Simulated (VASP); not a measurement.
CaF2: single point with PBEsol

Crystal: CaF2.

```
CELL_PARAMETERS angstrom
0.00000 2.73100 2.86755
2.73100 0.00000 2.86755
2.73100 2.73100 0.00000
ATOMIC_POSITIONS crystal
Ca 0.00000 0.00000 0.00000
F 0.25000 0.25000 0.25000
F 0.75000 0.75000 0.75000
```

```yaml
Program: VASP 6.6.1
Task: single point
Functional: PBEsol
Potentials_or_basis: VASP PAW PBE potentials, release 64 (Ca_sv, F)
Cutoff: 600 eV
k_mesh: 6 × 6 × 6
Occupations: gaussian, width 0.05 eV
Spin: no spin polarisation
```

```
Pressure               : -5.1 GPa
Band gap on the k mesh : 6.68 eV (least direct gap 6.91 eV)
```

Stress tensor (GPa, compression positive):
```
-3.33  0.00  0.00
 0.00 -3.33  0.00
 0.00  0.00 -8.78
```

Levels at points of the mesh, in eV from the valence-band top:
```
           k point  band 10  band 11  band 12  band 13  band 14  band 15
(0.00, 0.00, 0.00)    -0.55    -0.23    -0.23     6.68     8.71     8.97
(0.50, 0.00, 0.00)    -1.29    -0.92    -0.88     9.00     9.01     9.29
(0.50, 0.50, 0.00)    -0.35    -0.35    -0.25     7.74     8.87     9.70
(0.50, 0.00, 0.50)    -0.66    -0.28     0.00     7.77     9.19     9.72
```

Run time: 30 s on 1 thread of Intel(R) Xeon(R) Platinum 8259CL CPU @ 2.50GHz (Skylake/Cascade Lake), with other jobs on the host, peak memory 0.18 GiB.

Caveat: the stress differs along the axes, from -9 to -3 GPa; the PAW data sets were made with another functional, which shifts forces and pressure a little. PBEsol gaps usually lie below the measured ones, often by a third to a half.
